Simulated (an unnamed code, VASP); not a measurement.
**One calculation of InAs, two programs**

The input POSCAR:

```
InAs
1.0
    0.0000000000      3.1092275775      2.8604893713
    3.1092275775      0.0000000000      2.8604893713
    3.1092275775      3.1092275775      0.0000000000
In As
1 1
Direct
    0.0000000000      0.0000000000      0.0000000000
    0.7500000000      0.7500000000      0.7500000000
```

The input INCAR.step1:

```
ALGO = Normal ; EDIFF = 1E-4
ENCUT = 520 ; GGA = PE
ISMEAR = 0 ; LASPH = True
LCHARG = False ; LREAL = False
LWAVE = True ; NBANDS = 16
NELM = 100 ; PREC = Accurate
SIGMA = 0.03
```

File INCAR.step2:

```
ALGO = Normal ; EDIFF = 1E-6
ENCUT = 520 ; ISIF = 2
ISMEAR = 0 ; ISTART = 1
LASPH = True ; LCHARG = False
LMIXTAU = True ; LREAL = False
LWAVE = False ; METAGGA = R2SCAN
NBANDS = 16 ; NELM = 100
PREC = Accurate ; SIGMA = 0.03
```

Contents of KPOINTS:

```
k-points
0
Gamma
  10 10 10
```

Input for the unnamed code:

```yaml
crystal:
  lattice:
    - [0.0, 3.1092275775, 2.8604893713]
    - [3.1092275775, 0.0, 2.8604893713]
    - [3.1092275775, 3.1092275775, 0.0]
  atoms:
    - { symbol: In, position: [0.0, 0.0, 0.0] }
    - { symbol: As, position: [0.75, 0.75, 0.75] }
basis:
  ecutwfc: 500
kpoints:
  mp_grid: { grid: [10, 10, 10] }
hamiltonian:
  xc: r2scan
scf:
  occupations: { method: gaussian, width: 0.03 }
output:
  forces: true
  stress: true
  eigenvalues: true
```

Alike in both runs: task single point; functional r2SCAN; k mesh 10 × 10 × 10; occupations gaussian, width 0.03 eV; no spin polarisation.

|  | VASP | unnamed code |
| --- | --- | --- |
| version | VASP 6.6.1 | unnamed code |
| potentials or method | VASP PAW PBE potentials, release 64 (In_d, As) | scalar-relativistic, plane waves, PAW |
| plane-wave cutoff (eV) | 520 | 500 |
| valence electrons in the cell | 18 | 28 |

|  | VASP | unnamed code | unnamed code less VASP |
| --- | --- | --- | --- |
| gap on the k mesh at the Fermi level (eV) | 0.02 | 0.02 | -0.001 |
| least direct gap on the mesh (eV) | 0.02 | 0.02 | -0.001 |
| pressure (GPa) | 1.7 | 1.7 | 0.00 |
| traceless stress, the component that is largest in VASP (GPa) | 1.69 | 1.69 | -0.004 |

VASP's potentials were made for PBE, not for r2SCAN. VASP's potentials hold 18 valence electrons a cell and the unnamed code's 28, so a difference there can come from the potentials and not from the codes.

Time and hardware:

- unnamed code: 6.5 s of wall time on 1 thread of an AMD EPYC 9R45 (Zen 5), started by `dft run input.yaml --threads 1 --pin off --max-ram 2560MiB --backend cpu --events-out ev --progress --plain --runs-dir out`.

Each run was timed once on a shared host, so it is rough. A time includes anything else that the run computed. The unnamed code was a development build.
